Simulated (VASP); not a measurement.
# C (Cmmm) in VASP: a series of runs, part 2 of 2

VASP 6.6.1. Earlier steps stand in the parts before.

**4. Single point, r2SCAN (strain -0.0750 x Voigt [1, 0, 0, 0, 0, 0])**

POSCAR

```
C
1.0
    1.9615536548     -4.3694582406      0.0000000000
    1.9615536548      4.3694582406      0.0000000000
    0.0000000000      0.0000000000      2.5047085935
C
8
Direct
    0.6481731446      0.9813388589      0.0000000000
    0.3518268554      0.0186611411      0.0000000000
    0.0186611411      0.3518268554      0.0000000000
    0.9813388589      0.6481731446      0.0000000000
    0.4047354045      0.2263276525      0.5000000000
    0.5952645955      0.7736723475      0.5000000000
    0.7736723475      0.5952645955      0.5000000000
    0.2263276525      0.4047354045      0.5000000000
```

INCAR.step1

```
ALGO = Normal
EDIFF = 1E-4
ENCUT = 520
GGA = PE
ISMEAR = 0
LASPH = T
LCHARG = F
LREAL = F
LWAVE = T
NBANDS = 26
NELM = 100
PREC = Accurate
SIGMA = 0.05
```

INCAR.step2

```
ALGO = Normal
EDIFF = 1E-7
ENCUT = 520
ISIF = 2
ISMEAR = 0
ISTART = 1
LASPH = T
LCHARG = F
LMIXTAU = T
LREAL = F
LWAVE = F
METAGGA = R2SCAN
NBANDS = 26
NELM = 100
PREC = Accurate
SIGMA = 0.05
```

KPOINTS

```
k-points
0
Gamma
  6 6 10
```

Run with:

```
$ cat potpaw_PBE.64/C/POTCAR > POTCAR
$ cp INCAR.step1 INCAR
$ mpirun -np 1 vasp_std > vasp.out
$ cp INCAR.step2 INCAR
$ mpirun -np 1 vasp_std > vasp.out
```

It took 2.7 min on 1 thread of Intel Xeon Platinum 8488C (Sapphire Rapids), shared host; peak memory 0.19 GiB.

The run converged. Its results:

* Free energy: -76.2696 eV
* Pressure: 44.0 GPa
* Largest force: 1.678 eV/Å
* Band gap on the k mesh: 2.92 eV (least direct gap 4.16 eV)

Forces in eV/Å, atoms in the order of the input:
```
C   -0.645  0.252  0.000
C    0.645 -0.252  0.000
C    0.645  0.252  0.000
C   -0.645 -0.252  0.000
C   -1.668  0.187  0.000
C    1.668 -0.187  0.000
C    1.668  0.187  0.000
C   -1.668 -0.187  0.000
```

Stress tensor (GPa, compression positive):
```
123.00   0.00   0.00
  0.00   5.83   0.00
  0.00   0.00   3.30
```

Levels at points of the mesh, in eV from the valence-band top:
| k point | band 12 | band 13 | band 14 | band 15 | band 16 | band 17 | band 18 | band 19 | band 20 | band 21 |
| --- | --- | --- | --- | --- | --- | --- | --- | --- | --- | --- |
| (0.00, 0.00, 0.00) | -4.70 | -3.43 | -2.54 | -2.23 | -2.20 | 3.46 | 3.89 | 3.94 | 7.14 | 7.56 |
| (0.50, 0.00, 0.00) | -5.16 | -4.50 | -4.17 | -3.62 | -3.23 | 4.87 | 5.50 | 5.71 | 6.82 | 7.11 |
| (0.50, 0.50, 0.00) | -6.43 | -3.62 | -0.99 | -0.63 | 0.00 | 4.16 | 4.20 | 6.11 | 7.47 | 7.80 |
| (0.00, 0.00, 0.50) | -8.01 | -7.62 | -7.49 | -3.52 | -3.45 | 6.88 | 7.08 | 7.35 | 7.39 | 8.61 |
| (0.50, 0.00, 0.50) | -6.67 | -5.48 | -5.24 | -5.15 | -3.83 | 6.20 | 6.37 | 6.64 | 7.15 | 8.04 |
| (0.50, 0.50, 0.50) | -7.38 | -7.36 | -6.82 | -5.76 | -5.61 | 3.01 | 3.72 | 4.21 | 5.56 | 12.20 |

Caveat: the cell differs from its parent crystal (strain -0.0750 x Voigt [1, 0, 0, 0, 0, 0]); the stress differs along the axes, from 3 to 123 GPa; the PAW data sets were made with another functional, which shifts forces and pressure a little.

**5. Single point, r2SCAN (strain -0.0375 x Voigt [1, 0, 0, 0, 0, 0])**

POSCAR: that of step 4 with these lines changed.

```diff
@@ -2,4 +2,4 @@
 1.0
-    1.9615536548     -4.3694582406      0.0000000000
-    1.9615536548      4.3694582406      0.0000000000
+    2.0410761002     -4.3694582406      0.0000000000
+    2.0410761002      4.3694582406      0.0000000000
     0.0000000000      0.0000000000      2.5047085935
```

INCAR.step1

```
PREC = Accurate
ENCUT = 520
ISMEAR = 0
SIGMA = 0.05
LREAL = F
LASPH = T
NELM = 100
NBANDS = 26
GGA = PE
ALGO = Normal
EDIFF = 1E-4
LWAVE = T
LCHARG = F
```

INCAR.step2

```
PREC = Accurate
ENCUT = 520
EDIFF = 1E-6
ISMEAR = 0
SIGMA = 0.05
LREAL = F
LASPH = T
NELM = 100
ALGO = Normal
ISIF = 2
LWAVE = F
LCHARG = F
METAGGA = R2SCAN
LMIXTAU = T
NBANDS = 26
ISTART = 1
```

KPOINTS

```
Automatic mesh
0
Gamma
  6 6 10
```

Run with:

```
$ cat potpaw_PBE.64/C/POTCAR > POTCAR
$ cp INCAR.step1 INCAR
$ mpirun -np 1 vasp_std > vasp.out
$ cp INCAR.step2 INCAR
$ mpirun -np 1 vasp_std > vasp.out
```

It took 3.3 min on 1 thread of Intel Xeon Platinum 8488C (Sapphire Rapids), shared host; peak memory 0.19 GiB.

Results (log left out):

| Quantity | Value |
| --- | --- |
| Free energy | -77.2131 eV |
| Pressure | 19.7 GPa |
| Largest force | 0.629 eV/Å |
| Band gap on the k mesh | 3.24 eV (least direct gap 4.82 eV) |

Forces on the atoms (eV/Å):
```
C   -0.115  0.123  0.000
C    0.115 -0.123  0.000
C    0.115  0.123  0.000
C   -0.115 -0.123  0.000
C   -0.624  0.078  0.000
C    0.624 -0.078  0.000
C    0.624  0.078  0.000
C   -0.624 -0.078  0.000
```

Stress tensor (GPa, compression positive):
```
53.35  0.00  0.00
 0.00  3.44  0.00
 0.00  0.00  2.18
```

Levels at points of the mesh, in eV from the valence-band top:
| k point | band 13 | band 14 | band 15 | band 16 | band 17 | band 18 | band 19 | band 20 |
| --- | --- | --- | --- | --- | --- | --- | --- | --- |
| (0.00, 0.00, 0.00) | -2.73 | -2.40 | -2.07 | -1.70 | 4.20 | 4.54 | 4.67 | 6.56 |
| (0.50, 0.00, 0.00) | -4.30 | -3.56 | -3.04 | -3.01 | 5.16 | 6.00 | 6.07 | 7.06 |
| (0.50, 0.50, 0.00) | -3.49 | -0.53 | -0.48 | 0.00 | 4.82 | 4.93 | 6.64 | 7.17 |
| (0.00, 0.00, 0.50) | -6.88 | -6.81 | -3.50 | -3.33 | 7.46 | 7.56 | 7.65 | 7.84 |
| (0.50, 0.00, 0.50) | -5.33 | -5.12 | -4.96 | -3.56 | 6.16 | 6.40 | 6.76 | 7.18 |
| (0.50, 0.50, 0.50) | -6.49 | -6.09 | -5.77 | -5.54 | 3.73 | 4.24 | 4.71 | 5.83 |

Caveat: the cell differs from its parent crystal (strain -0.0375 x Voigt [1, 0, 0, 0, 0, 0]); the stress differs along the axes, from 2 to 53 GPa; the PAW data sets were made with another functional, which shifts forces and pressure a little. A k mesh can miss the band edges.

**6. Single point, r2SCAN (strain +0.0375 x Voigt [1, 0, 0, 0, 0, 0])**

POSCAR: that of step 5 with these lines changed.

```diff
@@ -2,4 +2,4 @@
 1.0
-    2.0410761002     -4.3694582406      0.0000000000
-    2.0410761002      4.3694582406      0.0000000000
+    2.2001209912     -4.3694582406      0.0000000000
+    2.2001209912      4.3694582406      0.0000000000
     0.0000000000      0.0000000000      2.5047085935
```

INCAR.step1

```
ALGO     = Normal         # electronic algorithm
EDIFF    = 1E-4           # SCF threshold, eV
ENCUT    = 520            # plane-wave cutoff, eV
GGA      = PE             # functional
ISMEAR   = 0              # smearing method
LASPH    = T              # aspherical terms in the spheres
LCHARG   = F              # write CHGCAR
LREAL    = F              # projectors in reciprocal space
LWAVE    = T              # write WAVECAR
NBANDS   = 26             # bands
NELM     = 60             # most SCF steps
PREC     = Accurate       # precision mode
SIGMA    = 0.05           # smearing width, eV
```

INCAR.step2

```
ALGO     = Normal         # electronic algorithm
EDIFF    = 1E-7           # SCF threshold, eV
ENCUT    = 520            # plane-wave cutoff, eV
ISIF     = 2              # what is computed and relaxed
ISMEAR   = 0              # smearing method
ISTART   = 1            
LASPH    = T              # aspherical terms in the spheres
LCHARG   = F              # write CHGCAR
LMIXTAU  = T            
LREAL    = F              # projectors in reciprocal space
LWAVE    = F              # write WAVECAR
METAGGA  = R2SCAN         # meta-GGA
NBANDS   = 26             # bands
NELM     = 60             # most SCF steps
PREC     = Accurate       # precision mode
SIGMA    = 0.05           # smearing width, eV
```

KPOINTS

```
k-points
0
Gamma
  6 6 10
```

Potentials or basis: VASP PAW PBE potentials, release 64 (C).

Run with:

```
$ cat potpaw_PBE.64/C/POTCAR > POTCAR
$ cp INCAR.step1 INCAR
$ mpirun -np 1 vasp_std > vasp.out
$ cp INCAR.step2 INCAR
$ mpirun -np 1 vasp_std > vasp.out
```

Run time: 2.8 min. Hardware: 1 thread of Intel Xeon Platinum 8488C (Sapphire Rapids), shared host; peak memory 0.2 GiB.

The run converged. Its results:

```yaml
Free_energy: -77.2907 eV
Pressure: -13.0 GPa
Largest_force: 0.265 eV/Å
Band_gap_on_the_k_mesh: 3.72 eV (least direct gap 5.11 eV)
```

Forces on the atoms (eV/Å):
```
C   -0.160 -0.119  0.000
C    0.160  0.119  0.000
C    0.160 -0.119  0.000
C   -0.160  0.119  0.000
C    0.258 -0.060  0.000
C   -0.258  0.060  0.000
C   -0.258 -0.060  0.000
C    0.258  0.060  0.000
```

Stress tensor (GPa, compression positive):
```
-37.90   0.00   0.00
  0.00  -1.15   0.00
  0.00   0.00   0.18
```

Levels at points of the mesh, in eV from the valence-band top:
```
           k point  band 12  band 13  band 14  band 15  band 16  band 17  band 18  band 19  band 20  band 21
(0.00, 0.00, 0.00)    -2.77    -2.14    -1.84    -1.61    -0.98     4.41     5.39     5.54     5.79     8.47
(0.50, 0.00, 0.00)    -4.00    -3.56    -2.67    -2.56    -2.13     4.98     6.57     6.70     7.13     7.70
(0.50, 0.50, 0.00)    -4.65    -3.25    -0.19    -0.08     0.00     5.39     5.65     6.08     6.43     7.44
(0.00, 0.00, 0.50)    -6.09    -5.68    -5.64    -3.49    -3.10     7.59     8.31     8.41     8.51     8.51
(0.50, 0.00, 0.50)    -5.79    -5.01    -4.86    -4.53    -3.07     5.00     5.40     6.89     7.16     7.18
(0.50, 0.50, 0.50)    -5.82    -5.40    -5.38    -5.02    -4.88     4.80     4.88     5.75     6.21     8.87
```

Caveat: the cell differs from its parent crystal (strain +0.0375 x Voigt [1, 0, 0, 0, 0, 0]); the stress differs along the axes, from -38 to 0 GPa; the PAW data sets were made with another functional, which shifts forces and pressure a little. A k mesh can miss the band edges.

**7. Summary**

```csv
cell,gap on the mesh (eV),pressure (GPa),largest force (eV/Å)
"a = 4.727, b = 4.727, c = 2.505 Å, angles 90.0, 90.0, 135.2°, 8 atoms",1.25,117.8,5.65
"a = 4.758, b = 4.758, c = 2.505 Å, angles 90.0, 90.0, 133.4°, 8 atoms",2.19,76.0,3.29
"a = 4.790, b = 4.790, c = 2.505 Å, angles 90.0, 90.0, 131.6°, 8 atoms",2.92,44.0,1.68
"a = 4.823, b = 4.823, c = 2.505 Å, angles 90.0, 90.0, 129.9°, 8 atoms",3.24,19.7,0.63
"a = 4.892, b = 4.892, c = 2.505 Å, angles 90.0, 90.0, 126.5°, 8 atoms",3.72,-13.0,0.26
```

Alike in all rows: task single point; level r2SCAN; potentials or basis VASP PAW PBE potentials, release 64 (C); no spin polarisation; k mesh 6 × 6 × 10; cutoff (eV) 520; smearing gaussian 0.05 eV.

Caveats: the PAW data sets were made with another functional, which shifts forces and pressure a little; the stress differs along the axes, from 6 to 337 GPa (at least some runs); the stress differs along the axes, from 5 to 215 GPa (at least some runs); the stress differs along the axes, from 3 to 123 GPa (at least some runs); the stress differs along the axes, from 2 to 53 GPa (at least some runs); the stress differs along the axes, from -38 to 0 GPa (at least some runs).

Absolute energies hang on the potentials; compare differences alone.
